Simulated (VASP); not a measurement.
# GaAs (zincblende type) (F-43m) in VASP: notebook

GaAs (zincblende type) is run at these levels: LDA; tasks: single point.

Program: VASP 6.6.1. These are calculated values, not measurements. Logs are shortened: lines on timing, memory, paths and dates and some standing lists are left out, and cuts for length are marked.

### 1 The cell of the first run

Symmetry: F-43m, No. 216, cubic system. The conventional cell has a = 5.022 Å, b = 5.022 Å, c = 5.022 Å, α = 90.00°, β = 90.00°, γ = 90.00°. Within 2.9 Å of Ga (site symmetry -43m) lie 4 As at 2.17 Å. As (site symmetry -43m) has 4 Ga at 2.17 Å within 2.9 Å.

### 2 Single point, LDA (15.83 Å³/atom)

Contents of INCAR:

```
SYSTEM = GaAs
ALGO = Normal
EDIFF = 1E-6
ENCUT = 500
GGA = CA
GGA_COMPAT = .FALSE.
ISIF = 2
ISMEAR = -1
LASPH = .TRUE.
LCHARG = .FALSE.
LREAL = .FALSE.
LWAVE = .FALSE.
NBANDS = 16
NELM = 120
PREC = Accurate
SIGMA = 0.08
```

Contents of KPOINTS:

```
k-points
0
G
  13 13 13
  0 0 0
```

Contents of POSCAR:

```
GaAs
1.0
    0.0000000000      2.5111417159      2.5111417159
    2.5111417159      0.0000000000      2.5111417159
    2.5111417159      2.5111417159      0.0000000000
Ga As
1 1
Direct
    0.0000000000      0.0000000000      0.0000000000
    0.2500000000      0.2500000000      0.2500000000
```

Potentials or basis: VASP PAW LDA potentials, release 64 (Ga_d, As).

Started as:

```sh
$ cat potpaw_LDA.64/Ga_d/POTCAR potpaw_LDA.64/As/POTCAR > POTCAR
$ mpirun -np 1 vasp_std > vasp.out
```

OUTCAR:

```text
SYSTEM = GaAs
   EDIFF = 1E-6
   ENCUT = 500
   GGA = CA
   ISIF = 2
   ISMEAR = -1
   LASPH = .TRUE.
   LREAL = .FALSE.
   NELM = 120
   PREC = Accurate

 ion  position               nearest neighbor table
   1  0.000  0.000  0.000-   2 2.17   2 2.17   2 2.17   2 2.17
   2  0.250  0.250  0.250-   1 2.17   1 2.17   1 2.17   1 2.17

  LATTYP: Found a face centered cubic cell.
 ALAT       =     5.0222834318

  Lattice vectors:

 A1 = (   0.0000000000,   2.5111417159,   2.5111417159)
 A2 = (   2.5111417159,   0.0000000000,   2.5111417159)
 A3 = (   2.5111417159,   2.5111417159,   0.0000000000)

Analysis of symmetry for initial positions (statically):
=====================================================================
 Subroutine PRICEL returns:
 Original cell was already a primitive cell.

 Routine SETGRP: Setting up the symmetry group for a
 face centered cubic supercell.

 Subroutine GETGRP returns: Found 24 space group operations
 (whereof 24 operations were pure point group operations)
 out of a pool of 48 trial point group operations.

The static configuration has the point symmetry T_d .

Analysis of symmetry for dynamics (positions and initial velocities):
=====================================================================
 Subroutine PRICEL returns:
 Original cell was already a primitive cell.

 Routine SETGRP: Setting up the symmetry group for a
 face centered cubic supercell.

 Subroutine GETGRP returns: Found 24 space group operations
 (whereof 24 operations were pure point group operations)
 out of a pool of 48 trial point group operations.

The dynamic configuration has the point symmetry T_d .

 Subroutine INISYM returns: Found 24 space group operations
 (whereof 24 operations are pure point group operations),
 and found     1 'primitive' translations

----------------------------------------------------------------------------------------

                                     Primitive cell

  volume of cell :      31.6697

  direct lattice vectors                    reciprocal lattice vectors
     0.000000000  2.511141716  2.511141716    -0.199112618  0.199112618  0.199112618
     2.511141716  0.000000000  2.511141716     0.199112618 -0.199112618  0.199112618
     2.511141716  2.511141716  0.000000000     0.199112618  0.199112618 -0.199112618

  length of vectors
     3.551290672  3.551290672  3.551290672     0.344873170  0.344873170  0.344873170

  position of ions in fractional coordinates (direct lattice)
     0.000000000  0.000000000  0.000000000
     0.250000000  0.250000000  0.250000000

[... 77 lines left out ...]
   LREAL  =      F    real-space projection
   EDIFFG = 0.1E-04   stopping-criterion for IOM
   NSW    =      0    number of steps for IOM
   IBRION =     -1    ionic relax: 0-MD 1-quasi-New 2-CG
   NFREE  =      0    steps in history (QN), initial steepest desc. (CG)
   ISIF   =      2    stress and relaxation
   ISYM   =      2    0-nonsym 1-usesym 2-fastsym
   POTIM  = 0.5000    time-step for ionic-motion
   TEBEG  =    0.0;   TEEND  =   0.0 temperature during run
   PSTRESS=    0.0 pullay stress
   NELECT =      18.0000    total number of electrons
   NUPDOWN=      -1.0000    fix difference up-down
   EMIN   =  10.00;   EMAX   =-10.00  energy-range for DOS
   EFERMI =   0.00;   METHOD = LEGACY
   ISMEAR =    -1;   SIGMA  =   0.08  broadening in eV -4-tet -1-fermi 0-gaus
   EFERMI_NEDOS =   21; number of points for ismear=-14 and -15
   IALGO  =     38    algorithm
   IMIX   =      4    mixing-type and parameters
     AMIX     =   0.40;   BMIX     =  1.00
     AMIX_MAG =   1.60;   BMIX_MAG =  1.00
  volume/ion in A,a.u.               =      15.83       106.86
  Fermi-wavevector in a.u.,A,eV,Ry     =   1.356077  2.562615 25.020374  1.838946
  Thomas-Fermi vector in A             =   2.483111
   LORBIT       =      0    0 simple, 1 ext, 2 COOP (PROOUT), +10 PAW based schemes
   GGA     = CA    functional components
   LHFCALC =     F    Hartree Fock is set to
   AEXX    =    0.0000 exact exchange contribution
   IVDW    =     0    specifies the selected vdW correction
   LEPSILON=     F    determine dielectric tensor
   LRPA    =     F    only Hartree local field effects (RPA)
 non-spin polarized calculation
  energy-cutoff  :      500.00
  volume of cell :       31.67
 maximum number of plane-waves:       821
 NGX is ok and might be reduce to    28

 number of electron      17.9999997 magnetization

 Free energy of the ion-electron system (eV)
  ---------------------------------------------------
  ext. energy  EPLUGINS =         0.00000000
  ---------------------------------------------------
  free energy    TOTEN  =        -8.13082620 eV

  energy without entropy =       -8.13054605  energy(sigma->0) =       -8.13068612

 E-fermi :   8.1982     XC(G=0): -11.5793

 val. band max:        7.9729414516   @ k =   0.0000   0.0000   0.0000
 cond. band min:       8.4446447485   @ k =   0.4615   0.4615   0.0000
 fundamental gap:      0.4717032969
 Fermi energy:         8.1981830201

 k-point     1 :       0.0000    0.0000    0.0000
  band No.  band energies     occupation
      1      -8.1551      2.00000
      2      -8.1551      2.00000
      3      -8.1551      2.00000
      4      -8.0150      2.00000
      5      -7.9412      2.00000
      6      -7.9412      2.00000
[... 433 lines left out ...]
      3      -8.0785      2.00000
      4      -7.9602      2.00000
      5      -7.9254      2.00000
      6      -5.0170      2.00000
[... 8 lines left out ...]
     15      21.8235      0.00000
     16      21.9097      0.00000

 [... further k-points ...]

------------------------ aborting loop because EDIFF is reached ----------------------------------------

  FORCE on cell =-STRESS in cart. coord.  units (eV):
  Direction    XX          YY          ZZ          XY          YZ          ZX
  --------------------------------------------------------------------------------------
  -------------------------------------------------------------------------------------
  Total       10.3568480     10.3568480     10.3568480      0.0000000      0.0000000      0.0000000
  in kB      523.9556426    523.9556426    523.9556426      0.0000000      0.0000000      0.0000000
  external PRESSURE =     523.9556426 kB  Pullay stress =       0.0000000 kB

 VOLUME and BASIS-vectors are now :
 -----------------------------------------------------------------------------
  energy-cutoff  :      500.00
  volume of cell :       31.67
      direct lattice vectors                 reciprocal lattice vectors
     0.000000000  2.511141716  2.511141716    -0.199112618  0.199112618  0.199112618
     2.511141716  0.000000000  2.511141716     0.199112618 -0.199112618  0.199112618
     2.511141716  2.511141716  0.000000000     0.199112618  0.199112618 -0.199112618

 POSITION                                       TOTAL-FORCE (eV/Angst)
 -----------------------------------------------------------------------------------
      0.00000      0.00000      0.00000         0.000000      0.000000      0.000000
      1.25557      1.25557      1.25557        -0.000000     -0.000000     -0.000000
 -----------------------------------------------------------------------------------
    total drift:                                0.000002      0.000002      0.000002

  FREE ENERGIE OF THE ION-ELECTRON SYSTEM (eV)
  ---------------------------------------------------
  free  energy   TOTEN  =        -8.1308261955 eV

  energy  without entropy=       -8.1305460532  energy(sigma->0) =       -8.13068612
```

OSZICAR:

```text
N       E                     dE             d eps       ncg     rms          rms(c)
DAV:   1     0.817410873624E+02    0.81741E+02   -0.89229E+03  2888   0.173E+03
DAV:   2    -0.275552371588E+01   -0.84497E+02   -0.80509E+02  3048   0.315E+02
DAV:   3    -0.847183691051E+01   -0.57163E+01   -0.56992E+01  3304   0.641E+01
DAV:   4    -0.854271720858E+01   -0.70880E-01   -0.70865E-01  3304   0.777E+00
DAV:   5    -0.854361407418E+01   -0.89687E-03   -0.89685E-03  3344   0.790E-01    0.466E+00
DAV:   6    -0.822375592084E+01    0.31986E+00   -0.26304E-01  4208   0.118E+01    0.283E+00
DAV:   7    -0.813338253806E+01    0.90373E-01   -0.14286E-01  3592   0.352E+00    0.595E-01
DAV:   8    -0.813106964597E+01    0.23129E-02   -0.14174E-02  3120   0.138E+00    0.324E-01
DAV:   9    -0.813084887320E+01    0.22077E-03   -0.94283E-04  3456   0.243E-01    0.444E-02
DAV:  10    -0.813082397936E+01    0.24894E-04   -0.97170E-05  3736   0.173E-01    0.168E-02
DAV:  11    -0.813082642604E+01   -0.24467E-05   -0.10576E-05  3192   0.443E-02    0.677E-03
DAV:  12    -0.813082619551E+01    0.23054E-06   -0.67603E-07  2352   0.105E-02
   1 F= -.81308262E+01 E0= -.81306861E+01  d E =-.280142E-03
```

Run time: 46 s. Hardware: 1 thread of Intel Xeon 8481C, shared host; peak memory 0.17 GiB.

Results:

* Free energy: -8.1308 eV
* Pressure: 52.4 GPa
* Band gap on the k mesh: 0.47 eV (least direct gap 3.23 eV)

Caveat: the cell stands under pressure; semilocal functionals underestimate gaps, and a narrow one can read as zero; an odd mesh through Γ misses points on the zone boundary, where band edges can lie.

### 3 Single point, LDA (21.99 Å³/atom)

This run uses another cell than the first one, of 21.99 Å³/atom.

Contents of INCAR:

```
SYSTEM = GaAs
PREC = Accurate
ENCUT = 500
EDIFF = 1E-6
ISMEAR = -1
SIGMA = 0.08
LREAL = .FALSE.
LASPH = .TRUE.
NELM = 120
ALGO = Normal
ISIF = 2
LWAVE = .FALSE.
LCHARG = .FALSE.
NBANDS = 16
GGA_COMPAT = .FALSE.
```

Contents of KPOINTS:

```
Automatic mesh
0
G
  13 13 13
  0 0 0
```

Contents of POSCAR:

```
GaAs
1.0
    0.0000000000      2.8017350116      2.8017350116
    2.8017350116      0.0000000000      2.8017350116
    2.8017350116      2.8017350116      0.0000000000
Ga As
1 1
Direct
    0.0000000000      0.0000000000      0.0000000000
    0.2500000000      0.2500000000      0.2500000000
```

Potentials or basis: VASP PAW LDA potentials, release 64 (Ga_d, As).

Started as:

```sh
$ cat potpaw_LDA.64/Ga_d/POTCAR potpaw_LDA.64/As/POTCAR > POTCAR
$ mpirun -np 1 vasp_std > vasp.out
```

It took 1.8 min on 1 thread of Intel Xeon 8481C, shared host; peak memory 0.19 GiB.

It converged, with:

```
Free energy            : -9.6422 eV
Pressure               : 0.3 GPa
Band gap on the k mesh : 0.54 eV
```

Levels at points of the mesh, in eV from the valence-band top:
```tsv
k point	band 5	band 6	band 7	band 8	band 9	band 10	band 11	band 12	band 13	band 14
(0.00, 0.00, 0.00)	-14.89	-12.96	0.00	0.00	0.00	0.54	3.68	3.68	3.68	7.43
```

Caveat: semilocal functionals underestimate gaps, and a narrow one can read as zero; an odd mesh through Γ misses points on the zone boundary, where band edges can lie.

(Part 1 of 2 ends here.)
